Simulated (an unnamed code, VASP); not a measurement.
## One calculation of Gd, two programs

File POSCAR:

```
Gd
1.0
    3.6115344600      0.0000000000      0.0000000000
   -1.8057672300      3.1276822100      0.0000000000
    0.0000000000      0.0000000000      5.7436906400
Gd
2
Direct
    0.3333300000      0.6666700000      0.2500000000
    0.6666600000      0.3333300000      0.7500000000
```

INCAR.step1

```
SYSTEM = Gd
PREC = Accurate
ENCUT = 520
ISMEAR = -1
SIGMA = 0.1
LREAL = .False.
LASPH = .True.
NELM = 150
ISPIN = 2
MAGMOM = 7 -7
LMAXMIX = 6
LDAU = .True.
LDAUTYPE = 2
LDAUL = 3
LDAUU = 5.78
LDAUJ = 0
NBANDS = 29
GGA = PE
ALGO = Normal
EDIFF = 1E-4
LWAVE = .True.
LCHARG = .False.
```

Contents of INCAR.step2:

```
SYSTEM = Gd
PREC = Accurate
ENCUT = 520
EDIFF = 1E-7
ISMEAR = -1
SIGMA = 0.1
LREAL = .False.
LASPH = .True.
NELM = 150
ALGO = Normal
ISIF = 2
LWAVE = .False.
LCHARG = .True.
ISPIN = 2
MAGMOM = 7 -7
LORBIT = 11
LMAXMIX = 6
LDAU = .True.
LDAUTYPE = 2
LDAUL = 3
LDAUU = 5.78
LDAUJ = 0
LDAUPRINT = 1
METAGGA = R2SCAN
LMIXTAU = .True.
LELF = .True.
LVHAR = .True.
NBANDS = 29
ISTART = 1
```

KPOINTS

```
Automatic mesh
0
Gamma
  8 8 4
  0 0 0
```

Input for the unnamed code:

```yaml
crystal:
  lattice:
    - [3.61153446, 0.0, 0.0]
    - [-1.80576723, 3.12768221, 0.0]
    - [0.0, 0.0, 5.74369064]
  atoms:
    - { symbol: Gd, position: [0.33333, 0.66667, 0.25], spin: 7.0 }
    - { symbol: Gd, position: [0.66666, 0.33333, 0.75], spin: -7.0 }
kpoints:
  mp_grid: { grid: [8, 8, 4], shift: [0, 0, 0] }
magnetization:
  spin_polarized: true
scf:
  occupations: { method: fermi_dirac }
  lower_state_search: "off"
  max_iter: 200
hamiltonian:
  pseudopotentials: { kind: paw }
  xc: r2scan
  hubbard:
    projectors: all-electron-ortho-atomic
    sites: [{ species: Gd, l: f, u_eff: 5.78 }]
basis:
  ecutwfc: 500
  fft_grid_basis: typed
output:
  forces: true
  stress: true
  eigenvalues: true
  bader: true
  populations: true
  elf: true
  write_potential: true
  volumetric_format: npy
  dos:
    e_range: [-12, 8]
    de: 0.05
    projected: { site_lists: { Gd: [Gd] } }
checkpoint:
  read: saved_state
```

Alike in both runs: task single point; functional r2SCAN; k mesh 8 × 8 × 4; collinear spin; Hubbard terms Gd f U = 5.78 eV.

|  | VASP | unnamed code |
| --- | --- | --- |
| version | VASP 6.6.1 | unnamed code |
| potentials or method | VASP PAW PBE potentials, release 64 (Gd) | PAW plane waves |
| plane-wave cutoff (eV) | 520 | 500 |
| occupations | fermi-dirac, width 0.1 eV | fermi-dirac |
| valence electrons in the cell | 36 | 36 |

```tsv
	VASP	unnamed code	unnamed code less VASP
pressure (GPa)	2.1	1.9	-0.18
traceless stress, the component that is largest in VASP (GPa)	2.01	2.06	+0.053
net moment per atom (μB)	0.00	0.00	0.000
size of the moment on the site where the two differ most (μB)	7.08	7.52	+0.440
```

VASP's potentials were made for PBE, not for r2SCAN. Site moments also hang on the region over which each program counts them. The programs project onto different local orbitals, so the same U acts differently, and such runs can settle in different states. The unnamed code's warnings: filled band counts differ across k points, stability check not made, structure snapped to symmetry.

Spin-orbit coupling is off throughout.
